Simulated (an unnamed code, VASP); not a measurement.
## AlH7: VASP beside the unnamed code

```xyz
8
Lattice="0.0000 3.5978 3.5978 3.5978 0.0000 3.5978 3.5978 3.5978 0.0000" Properties=species:S:1:pos:R:3 pbc="T T T"
Al    0.0000    0.0000    0.0000
H     3.5978    3.5978    3.5978
H     1.7989    1.7989    0.0000
H     1.7989    3.5978    1.7989
H     3.5978    1.7989    1.7989
H     1.7989    1.7989    3.5978
H     1.7989    0.0000    1.7989
H     0.0000    1.7989    1.7989
```

Change from the starting cell: species swapped into the Mg7Sc type (Fm-3m, No. 225).

Alike in both runs: task relaxation of cell and atoms; functional PBE; k mesh 4 × 4 × 4; occupations gaussian, width 0.2 eV; no spin polarisation.

```csv
,VASP,unnamed code
version,VASP 6.6.1,unnamed code
potentials or method,"VASP PAW PBE potentials, release 64 (Al, H)","scalar-relativistic, plane waves, PAW"
plane-wave cutoff (eV),500,420
valence electrons in the cell,10,10
```

VASP gave:

| Item | Value |
| --- | --- |
| gap on the k mesh at the Fermi level, each at its own relaxed structure (eV) | none |
| relaxed volume (Å³/atom) | 4.87 |
| relaxed length of the cell vector where the two differ most in proportion (Å) | 3.806 |

**Question.** What did the unnamed code give for the same quantities?

**Answer.** gap on the k mesh at the Fermi level, each at its own relaxed structure (eV): none; relaxed volume (Å³/atom): 4.86; relaxed length of the cell vector where the two differ most in proportion (Å): 3.804.

A gap of «none» marks a metal or a gap that the smearing closes.

The k mesh is coarse, so the values compare programs but aren't converged. Noted on VASP's run: the volume moved by over 15 %.

How long it took:

- unnamed code: 5.6 s of wall time on 1 thread of an Arm Neoverse V2, started by `dft run input.yaml --threads 1 --pin off --max-ram 2560MiB --backend cpu --events-out ev --progress --plain --runs-dir out`.

Each run was timed once on a host shared with other jobs, which can slow it. The unnamed code's time covers its whole relaxation, of 8 steps. The unnamed code was a development build. These times show the scale of the cost.
